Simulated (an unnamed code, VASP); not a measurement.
# Zr2AlN3 in VASP and in the unnamed code

```
Zr Al N
1.0
     3.35767    0.00000    0.00000
    -1.67883    2.90782    0.00000
     0.00000    0.00000    8.22457
Zr Al N
2 1 3
Direct
  0.33333 0.66667 0.16667
  0.66667 0.33333 0.83333
  0.00000 0.00000 0.50000
  0.33333 0.66667 0.66667
  0.66667 0.33333 0.33333
  0.00000 0.00000 0.00000
```

Alike in both runs: task relaxation of cell and atoms; functional PBE; k mesh 6 × 6 × 2; occupations gaussian, width 0.1 eV; no spin polarisation.

|  | VASP | unnamed code |
| --- | --- | --- |
| version | VASP 6.6.1 | unnamed code |
| potentials or method | VASP PAW PBE potentials, release 64 (Zr_sv, Al, N) | scalar-relativistic, plane waves, PAW |
| plane-wave cutoff (eV) | 600 | 420 |
| valence electrons in the cell | 42 | 42 |

|  | VASP | unnamed code | unnamed code less VASP |
| --- | --- | --- | --- |
| gap on the k mesh at the Fermi level, each at its own relaxed structure (eV) | none | none | - |
| relaxed volume (Å³/atom) | 11.03 | 11.03 | -0.005 |
| relaxed length of the cell vector where the two differ most in proportion (Å) | 3.138 | 3.137 | -0.0012 |

A gap of «none» marks a metal or a gap that the smearing closes.

The k mesh is coarse, so the values compare programs but aren't converged. Noted on VASP's run: the volume moved by over 15 %.

How long it took:

|  | VASP | unnamed code |
| --- | --- | --- |
| wall time | not given | 59 s |
| run on | 1 core | 1 thread |
| processor | Intel Xeon 6975P-C (Granite Rapids) | AMD EPYC (Zen 3) |
| launch command | `mpirun -np 1 vasp_std > vasp.out` | `dft run input.yaml --threads 1 --pin off --max-ram 2560MiB --backend cpu --events-out ev --progress --plain --runs-dir out` |

Each run was timed once on a host shared with other jobs, which can slow it. The unnamed code's time covers its whole relaxation, of 9 steps. The unnamed code was a development build. These times show the scale of the cost.
